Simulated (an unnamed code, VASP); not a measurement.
## SrTe2Pb: VASP beside the unnamed code

```
Pb Te Sr
1.0
     4.75126    0.00000    0.00000
     0.00000    4.75126    0.00000
     0.00000    0.00000   26.46708
Pb Te Sr
4 8 4
Direct
  0.00000 0.00000 0.00058
  0.50000 0.50000 0.12497
  0.00000 0.00000 0.24750
  0.50000 0.50000 0.37189
  0.50000 0.50000 0.00142
  0.00000 0.00000 0.12410
  0.50000 0.50000 0.24837
  0.00000 0.00000 0.37104
  0.50000 0.50000 0.49662
  0.00000 0.00000 0.62307
  0.50000 0.50000 0.74940
  0.00000 0.00000 0.87584
  0.00000 0.00000 0.49655
  0.50000 0.50000 0.62328
  0.00000 0.00000 0.74919
  0.50000 0.50000 0.87591
```

Alike in both runs: functional PBE; k mesh 6 × 6 × 1; occupations gaussian, width 0.03 eV; no spin polarisation.

The unnamed code relaxed the structure, and its values are those at the end. VASP's run is a single point on that final structure, the one shown.

```csv
,VASP,unnamed code
version,VASP 6.6.1,unnamed code
potentials or method,"VASP PAW PBE potentials, release 64 (Pb_d, Te, Sr_sv), cutoff 400 eV","scalar-relativistic, plane waves, PAW"
valence electrons in the cell,144,224
```

|  | VASP | unnamed code | unnamed code less VASP |
| --- | --- | --- | --- |
| gap on the k mesh at the Fermi level (eV) | 1.31 | 1.31 | +0.002 |
| least direct gap on the mesh (eV) | 1.33 | 1.33 | +0.002 |
| rms of the force components (eV/Å) | 0.004 | 0.003 | -0.0007 |

VASP's potentials hold 144 valence electrons a cell and the unnamed code's 224, so a difference there can come from the potentials and not from the codes.

Neither program's run includes spin-orbit coupling.

Cost of the runs:

|  | VASP | unnamed code |
| --- | --- | --- |
| wall time | not given | 8.7 s |
| run on | 1 core | 2 threads |
| processor | Intel Xeon Platinum 8375C (Ice Lake) | AMD EPYC 7R13 (Zen 3) |
| GPUs | none | 1 NVIDIA H100 GPU |
| launch command | `mpirun -np 1 vasp_std > vasp.out` | not recorded |

Each time is that of a single run on a host shared with other jobs, which can slow it. The unnamed code's time covers its whole relaxation, of 3 steps. The unnamed code was a development build. These times show the scale of the cost.
